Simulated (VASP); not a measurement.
# MoS2 (R3m) in VASP: single point with PBEsol

Aim: the single point of MoS2 with PBEsol.

All numbers are computed with VASP 6.6.1; they aren't measurements. Logs are shortened: lines on timing, memory, paths and dates and some standing lists are left out, and cuts for length are marked.

### 1 The cell of the first run

Symmetry: R3m, No. 160, trigonal system. The conventional cell has a = 3.143 Å, b = 3.143 Å, c = 18.844 Å, α = 90.00°, β = 90.00°, γ = 120.00°. Mo (site symmetry 3m) has 6 S at 2.39 Å and 6 Mo at 3.14 Å within 3.2 Å. Within 3.2 Å of S (site symmetry 3m) lie 3 Mo at 2.39 Å and 7 S at 3.12 to 3.14 Å. S (site symmetry 3m) has 3 Mo at 2.39 Å and 7 S at 3.12 to 3.14 Å within 3.2 Å.

### 2 Single point, PBEsol

The input, INCAR:

```
SYSTEM = MoS2
PREC = Accurate
ENCUT = 520
EDIFF = 1E-6
ISMEAR = -1
SIGMA = 0.05
LREAL = .False.
LASPH = .True.
NELM = 100
ALGO = Normal
ISIF = 2
LWAVE = .False.
LCHARG = .True.
GGA = PS
LELF = .True.
LVHAR = .True.
NBANDS = 20
```

The input, KPOINTS:

```
regular mesh
0
Gamma
  12 12 12
  0 0 0
```

The input, POSCAR:

```
MoS2
1.0
    1.5715585181      0.9073397335      6.2814236629
   -1.5715585181      0.9073397335      6.2814236629
    0.0000000000     -1.8146794669      6.2814236629
Mo S
1 2
Direct
    0.0001015468      0.0001015468      0.0001015468
    0.2507664556      0.2507664556      0.2507664556
    0.4161319975      0.4161319975      0.4161319975
```

Potentials or basis: VASP PAW PBE potentials, release 64 (Mo_sv, S).

Started as:

```console
$ cat potpaw_PBE.64/Mo_sv/POTCAR potpaw_PBE.64/S/POTCAR > POTCAR
$ mpirun -np 1 vasp_std > vasp.out
```

OUTCAR:

```text
SYSTEM = MoS2
   PREC = Accurate
   ENCUT = 520
   EDIFF = 1E-6
   ISMEAR = -1
   LREAL = .False.
   LASPH = .True.
   NELM = 100
   ISIF = 2
   GGA = PS

 ion  position               nearest neighbor table
   1  0.000  0.000  0.000-   2 2.39   2 2.39   2 2.39   3 2.39   3 2.39   3 2.39
   2  0.251  0.251  0.251-   1 2.39   1 2.39   1 2.39
   3  0.416  0.416  0.416-   1 2.39   1 2.39   1 2.39

  LATTYP: Found a trigonal (rhomboedric) cell.
 ALAT       =     6.5382983108
 COS(alpha) =     0.8844522092

  Lattice vectors:

 A1 = (   1.5715585181,   0.9073397335,   6.2814236629)
 A2 = (  -1.5715585181,   0.9073397335,   6.2814236629)
 A3 = (   0.0000000000,  -1.8146794669,   6.2814236629)

Analysis of symmetry for initial positions (statically):
=====================================================================
 Subroutine PRICEL returns:
 Original cell was already a primitive cell.

 Routine SETGRP: Setting up the symmetry group for a
 trigonal (rhombohedral) supercell.

 Subroutine GETGRP returns: Found  6 space group operations
 (whereof  6 operations were pure point group operations)
 out of a pool of 12 trial point group operations.

The static configuration has the point symmetry C_3v.

Analysis of symmetry for dynamics (positions and initial velocities):
=====================================================================
 Subroutine PRICEL returns:
 Original cell was already a primitive cell.

 Routine SETGRP: Setting up the symmetry group for a
 trigonal (rhombohedral) supercell.

 Subroutine GETGRP returns: Found  6 space group operations
 (whereof  6 operations were pure point group operations)
 out of a pool of 12 trial point group operations.

The dynamic configuration has the point symmetry C_3v.

 Subroutine INISYM returns: Found  6 space group operations
 (whereof  6 operations are pure point group operations),
 and found     1 'primitive' translations

----------------------------------------------------------------------------------------

                                     Primitive cell

  volume of cell :      53.7415

  direct lattice vectors                    reciprocal lattice vectors
     1.571558518  0.907339733  6.281423663     0.318155509  0.183687169  0.053066526
    -1.571558518  0.907339733  6.281423663    -0.318155509  0.183687169  0.053066526
     0.000000000 -1.814679467  6.281423663     0.000000000 -0.367374337  0.053066526

  length of vectors
     6.538298311  6.538298311  6.538298311     0.371187230  0.371187230  0.371187230

  position of ions in fractional coordinates (direct lattice)
     0.000101547  0.000101547  0.000101547
     0.250766456  0.250766456  0.250766456
     0.416131998  0.416131998  0.416131998

  ion indices of the primitive-cell ions
   primitive index   ion index
                 1           1
                 2           2
                 3           3

----------------------------------------------------------------------------------------

 KPOINTS: regular mesh

Automatic generation of k-mesh.
 Grid dimensions read from file:
 generate k-points for:   12   12   12

 Generating k-lattice:

  Cartesian coordinates                     Fractional coordinates (reciprocal lattice)
     0.026512959  0.015307264  0.004422211     0.083333333  0.000000000  0.000000000
    -0.026512959  0.015307264  0.004422211     0.000000000  0.083333333  0.000000000
     0.000000000 -0.030614528  0.004422211     0.000000000  0.000000000  0.083333333

  Length of vectors
     0.030932269  0.030932269  0.030932269

  Shift w.r.t. Gamma in fractional coordinates (k-lattice)
     0.000000000  0.000000000  0.000000000

 Subroutine IBZKPT returns following result:
 ===========================================

 Found    189 irreducible k-points:

 Following reciprocal coordinates:
            Coordinates               Weight
  0.000000  0.000000  0.000000      1.000000
  0.083333 -0.000000  0.000000      6.000000
  0.166667  0.000000  0.000000      6.000000
  0.250000  0.000000 -0.000000      6.000000
  0.333333  0.000000  0.000000      6.000000
  0.416667  0.000000  0.000000      6.000000
[... 16 lines left out ...]
  0.500000  0.166667 -0.000000     12.000000
 -0.416667  0.166667  0.000000     12.000000
 [... further k-points ...]
   k-points           NKPTS =    189   k-points in BZ     NKDIM =    189   number of bands    NBANDS=     20
   number of dos      NEDOS =    301   number of ions     NIONS =      3
   total plane-waves  NPLWV = 125000
   dimension x,y,z NGX =    50 NGY =   50 NGZ =   50
   dimension x,y,z NGXF=   100 NGYF=  100 NGZF=  100
   ions per type =               1   2
   NGX,Y,Z   is equivalent  to a cutoff of  12.71, 12.71, 12.71 a.u.
   NGXF,Y,Z  is equivalent  to a cutoff of  25.43, 25.43, 25.43 a.u.
 SYSTEM =  MoS2
   PREC   = accura    normal or accurate (medium, high low for compatibility)
   ISTART =      0    job   : 0-new  1-cont  2-samecut
   ICHARG =      2    charge: 1-file 2-atom 10-const
   ISPIN  =      1    spin polarized calculation?
   LNONCOLLINEAR =      F non collinear calculations
   LSORBIT =      F    spin-orbit coupling
   LASPH  =      T    aspherical Exc in radial PAW
   ENCUT  =  520.0 eV  38.22 Ry    6.18 a.u.  12.16 12.16 12.16*2*pi/ulx,y,z
   NELM   =    100;   NELMIN=  2; NELMDL= -5     # of ELM steps
   EDIFF  = 0.1E-05   stopping-criterion for ELM
   LREAL  =      F    real-space projection
   EDIFFG = 0.1E-04   stopping-criterion for IOM
   NSW    =      0    number of steps for IOM
   IBRION =     -1    ionic relax: 0-MD 1-quasi-New 2-CG
   NFREE  =      0    steps in history (QN), initial steepest desc. (CG)
   ISIF   =      2    stress and relaxation
   ISYM   =      2    0-nonsym 1-usesym 2-fastsym
   POTIM  = 0.5000    time-step for ionic-motion
   TEBEG  =    0.0;   TEEND  =   0.0 temperature during run
   PSTRESS=    0.0 pullay stress
   NELECT =      26.0000    total number of electrons
   NUPDOWN=      -1.0000    fix difference up-down
   EMIN   =  10.00;   EMAX   =-10.00  energy-range for DOS
   EFERMI =   0.00;   METHOD = LEGACY
   ISMEAR =    -1;   SIGMA  =   0.05  broadening in eV -4-tet -1-fermi 0-gaus
   EFERMI_NEDOS =   21; number of points for ismear=-14 and -15
   IALGO  =     38    algorithm
   IMIX   =      4    mixing-type and parameters
     AMIX     =   0.40;   BMIX     =  1.00
     AMIX_MAG =   1.60;   BMIX_MAG =  1.00
  volume/ion in A,a.u.               =      17.91       120.89
  Fermi-wavevector in a.u.,A,eV,Ry     =   1.285176  2.428631 22.472441  1.651678
  Thomas-Fermi vector in A             =   2.417326
   LORBIT       =      0    0 simple, 1 ext, 2 COOP (PROOUT), +10 PAW based schemes
   GGA     = PS    functional components
   LHFCALC =     F    Hartree Fock is set to
   AEXX    =    0.0000 exact exchange contribution
   IVDW    =     0    specifies the selected vdW correction
   LEPSILON=     F    determine dielectric tensor
   LRPA    =     F    only Hartree local field effects (RPA)
 non-spin polarized calculation
  energy-cutoff  :      520.00
  volume of cell :       53.74
 maximum number of plane-waves:      1462
 NGX is ok and might be reduce to    50

 number of electron      26.0000001 magnetization

 Free energy of the ion-electron system (eV)
  ---------------------------------------------------
  ext. energy  EPLUGINS =         0.00000000
  ---------------------------------------------------
  free energy    TOTEN  =       -23.45039444 eV

  energy without entropy =      -23.45039409  energy(sigma->0) =      -23.45039427

 E-fermi :   7.7500     XC(G=0): -10.9261

 val. band max:        7.2849275073   @ k =   0.5000   0.5000   0.5000
 cond. band min:       8.3041135524   @ k =  -0.1667   0.1667   0.0000
 fundamental gap:      1.0191860451
 Fermi energy:         7.7499960086

 k-point     1 :       0.0000    0.0000    0.0000
  band No.  band energies     occupation
      1     -54.0198      2.00000
      2     -28.2316      2.00000
      3     -27.9692      2.00000
      4     -27.9692      2.00000
      5      -7.6580      2.00000
      6      -6.0185      2.00000
[... 12 lines left out ...]
     19      15.5147      0.00000
     20      15.6090      0.00000

 k-point     2 :       0.0833   -0.0000    0.0000
  band No.  band energies     occupation
      1     -54.0169      2.00000
      2     -28.2258      2.00000
      3     -27.9988      2.00000
      4     -27.9759      2.00000
      5      -7.5466      2.00000
      6      -5.9812      2.00000
[... 12 lines left out ...]
     19      15.6138      0.00000
     20      16.0798      0.00000

 k-point     3 :       0.1667    0.0000    0.0000
  band No.  band energies     occupation
      1     -54.0086      2.00000
      2     -28.2098      2.00000
      3     -28.0792      2.00000
      4     -27.9941      2.00000
      5      -7.2288      2.00000
      6      -5.8747      2.00000
[... 12 lines left out ...]
     19      15.8728      0.00000
     20      16.5615      0.00000

 k-point     4 :       0.2500    0.0000   -0.0000
  band No.  band energies     occupation
      1     -53.9974      2.00000
      2     -28.1879      2.00000
      3     -28.1873      2.00000
      4     -28.0190      2.00000
      5      -6.7545      2.00000
      6      -5.7168      2.00000
[... 12 lines left out ...]
     19      15.6514      0.00000
     20      16.2887      0.00000

 k-point     5 :       0.3333    0.0000    0.0000
  band No.  band energies     occupation
      1     -53.9861      2.00000
      2     -28.2937      2.00000
      3     -28.1659      2.00000
      4     -28.0437      2.00000
      5      -6.2147      2.00000
      6      -5.5417      2.00000
[... 12 lines left out ...]
     19      14.7427      0.00000
     20      15.1696      0.00000
[... 353 lines left out ...]
      6      -5.6618      2.00000
[... 12 lines left out ...]
     19      15.7871      0.00000
     20      16.3937      0.00000

 k-point    22 :       0.4167    0.1667    0.0000
  band No.  band energies     occupation
      1     -53.9820      2.00000
      2     -28.2935      2.00000
      3     -28.1578      2.00000
      4     -28.0930      2.00000
      5      -5.9824      2.00000
      6      -5.4891      2.00000
[... 12 lines left out ...]
     19      15.4180      0.00000
     20      16.1050      0.00000

 k-point    23 :       0.5000    0.1667   -0.0000
  band No.  band energies     occupation
      1     -53.9748      2.00000
      2     -28.3450      2.00000
      3     -28.1438      2.00000
      4     -28.1242      2.00000
      5      -5.5796      2.00000
      6      -5.3417      2.00000
[... 12 lines left out ...]
     19      15.5010      0.00000
     20      15.9939      0.00000

 k-point    24 :      -0.4167    0.1667    0.0000
  band No.  band energies     occupation
      1     -53.9722      2.00000
      2     -28.3635      2.00000
      3     -28.1387      2.00000
      4     -28.1358      2.00000
      5      -5.4231      2.00000
      6      -5.2792      2.00000
[... 12 lines left out ...]
     19      15.7093      0.00000
     20      15.9996      0.00000

 [... further k-points ...]

------------------------ aborting loop because EDIFF is reached ----------------------------------------

  FORCE on cell =-STRESS in cart. coord.  units (eV):
  Direction    XX          YY          ZZ          XY          YZ          ZX
  --------------------------------------------------------------------------------------
  -------------------------------------------------------------------------------------
  Total        0.0001845      0.0001845     -0.0077434      0.0000000     -0.0000000      0.0000000
  in kB        0.0054990      0.0054990     -0.2308502      0.0000000     -0.0000000      0.0000000
  external PRESSURE =      -0.0732841 kB  Pullay stress =       0.0000000 kB

 VOLUME and BASIS-vectors are now :
 -----------------------------------------------------------------------------
  energy-cutoff  :      520.00
  volume of cell :       53.74
      direct lattice vectors                 reciprocal lattice vectors
     1.571558518  0.907339733  6.281423663     0.318155509  0.183687169  0.053066526
    -1.571558518  0.907339733  6.281423663    -0.318155509  0.183687169  0.053066526
     0.000000000 -1.814679467  6.281423663     0.000000000 -0.367374337  0.053066526

 POSITION                                       TOTAL-FORCE (eV/Angst)
 -----------------------------------------------------------------------------------
      0.00000      0.00000      0.00191         0.000000     -0.000000     -0.000023
      0.00000      0.00000      4.72551         0.000000     -0.000000     -0.000562
      0.00000      0.00000      7.84170         0.000000      0.000000      0.000585
 -----------------------------------------------------------------------------------
    total drift:                                0.000000     -0.000000     -0.000123

  FREE ENERGIE OF THE ION-ELECTRON SYSTEM (eV)
  ---------------------------------------------------
  free  energy   TOTEN  =       -23.4503944435 eV

  energy  without entropy=      -23.4503940884  energy(sigma->0) =      -23.45039427
```

It took 13 min on 1 thread of AMD EPYC 7R13 (Zen 3), shared host; peak memory 0.42 GiB.

What came out:

```
Free energy            : -23.4504 eV
Pressure               : 0.0 GPa
Band gap on the k mesh : 1.02 eV (least direct gap 1.80 eV)
```

Levels at points of the mesh, in eV from the valence-band top:
```
           k point  band 11  band 12  band 13  band 14  band 15  band 16
(0.00, 0.00, 0.00)    -2.08    -1.32    -1.15     2.24     2.24     2.60
(0.50, 0.00, 0.00)    -2.31    -1.43    -1.37     1.81     2.21     3.58
(0.50, 0.50, 0.00)    -2.82    -1.58    -1.20     1.78     2.34     3.14
(0.50, 0.50, 0.50)    -2.06    -2.06     0.00     2.31     2.31     2.50
```

Caveat: the PAW data sets were made with another functional, which shifts forces and pressure a little. A k mesh can miss the band edges.
